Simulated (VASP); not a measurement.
Here is a VASP 6.6.1 calculation.

The input INCAR:

```
ALGO = Normal
EDIFF = 1E-6
ENCUT = 600
GGA = PE
GGA_COMPAT = F
ISIF = 2
ISMEAR = 0
LASPH = T
LCHARG = F
LREAL = F
LWAVE = F
NBANDS = 26
NELM = 120
PREC = Accurate
SIGMA = 0.15
```

Contents of KPOINTS:

```
k-points
0
Gamma
  4 4 4
```

The input POSCAR:

```
Nb2SiO
1.0
    4.3191253193      0.0000000000      0.0000000000
   -2.1595626597      3.7404722486      0.0000000000
    0.0000000000      0.0000000000      4.1712175052
Nb Si O
2 1 1
Direct
    0.3333333333      0.6666666667      0.8393547567
    0.6666666667      0.3333333333      0.8393547567
    0.0000000000      0.0000000000      0.5434253209
    0.0000000000      0.0000000000      0.1402862957
```

Potentials or basis: VASP PAW PBE potentials, release 64 (Nb_sv, Si, O).

Run with:

```sh
$ cat potpaw_PBE.64/Nb_sv/POTCAR potpaw_PBE.64/Si/POTCAR potpaw_PBE.64/O/POTCAR > POTCAR
$ mpirun -np 1 vasp_std > vasp.out
```

(1) Estimate the pressure.

(2) Predict the band gap on the k mesh.

(3) Predict the largest force.

Answers

(1) -0.6 GPa.

(2) zero (bands 18 and 19 overlap by 0.68 eV).

(3) 0.104 eV/Å.

Caveat: the k points lie up to 0.42 Å⁻¹ apart, too coarse for converged energies and pressures of a metal.

Run time: the PBE single point behind this (4 atoms in its input) took 32 s on one MPI rank of Intel Xeon (Emerald Rapids). The host was shared, so the time is rough.
